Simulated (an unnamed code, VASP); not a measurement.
**Two plane-wave programs on CoSi2**

```
Co Si
1.0
     0.00000    2.68018    2.68018
     2.68018    0.00000    2.68018
     2.68018    2.68018    0.00000
Co Si
1 2
Direct
  0.98960 0.01040 0.98960
  0.28386 0.21614 0.23797
  0.73797 0.76203 0.78386
```

Change from the starting cell: mode 4 frozen in at -0.123 Å and mode 8 at -0.059 Å (largest displacements).

Alike in both runs: task single point; functional PBE; k mesh 12 × 12 × 12; occupations gaussian, width 0.15 eV; no spin polarisation.

```csv
,VASP,unnamed code
version,VASP 6.6.1,unnamed code
potentials or method,"VASP PAW PBE potentials, release 64 (Co, Si)","scalar-relativistic, plane waves, PAW"
plane-wave cutoff (eV),520,520
valence electrons in the cell,17,25
```

|  | VASP | unnamed code | unnamed code less VASP |
| --- | --- | --- | --- |
| gap on the k mesh at the Fermi level (eV) | none | none | - |
| pressure (GPa) | 3.3 | 3.5 | +0.28 |
| traceless stress, the component that is largest in VASP (GPa) | 9.15 | 9.14 | -0.006 |
| rms of the force components (eV/Å) | 0.948 | 0.946 | -0.0021 |

Atom by atom the forces differ by 0.006 eV/Å (rms over components). A gap of «none» marks a metal or a gap that the smearing closes. VASP's potentials hold 17 valence electrons a cell and the unnamed code's 25, so a difference there can come from the potentials and not from the codes.

Run times:

- unnamed code: 37 s of wall time on 2 threads of an Arm Neoverse N1, started by `dft run input.yaml --threads 2 --pin off --max-ram 4096MiB --backend cpu --events-out ev --progress --plain --runs-dir out`.

Each run was timed once on a shared host, so it is rough. A time includes anything else that the run computed. The unnamed code was a development build. These times show the scale of the cost.
